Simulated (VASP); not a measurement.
Input of a VASP 6.6.1 run:

INCAR

```
PREC = Accurate ; ENCUT = 500
EDIFF = 1E-6 ; ISMEAR = 0
SIGMA = 0.01 ; LREAL = F
LASPH = T ; NELM = 120
ALGO = Normal ; ISIF = 2
LWAVE = F ; LCHARG = F
GGA = PE ; NBANDS = 14
GGA_COMPAT = F
```

The input KPOINTS:

```
Automatic mesh
0
Gamma
  1 1 1
  0.5 0.5 0.5
```

File POSCAR:

```
NaI
1.0
    0.0000000000      2.8366648300      2.8366648300
    2.8366648300      0.0000000000      2.8366648300
    2.8366648300      2.8366648300      0.0000000000
Na I
1 1
Direct
    0.0000000000      0.0000000000      0.0000000000
    0.5250000000      0.5000000000      0.4850000000
```

Potentials or basis: VASP PAW PBE potentials, release 64 (Na_pv, I).

Run with:

```bash
$ cat potpaw_PBE.64/Na_pv/POTCAR potpaw_PBE.64/I/POTCAR > POTCAR
$ mpirun -np 1 vasp_std > vasp.out
```

(1) Predict the band gap on the k mesh.

(2) Predict the largest force.

(3) What does it give for the pressure?

Results:

(1) 5.64 eV, direct.

(2) 0.447 eV/Å.

(3) 21.6 GPa.

Caveat: the k points lie up to 1.92 Å⁻¹ apart; spin-orbit coupling is left out, which moves the levels of the heavy elements.

Run time: the PBE single point behind this (2 atoms in its input) took 6 s of wall time on one MPI rank of AMD EPYC 7R13. The host was shared, so the time is rough.
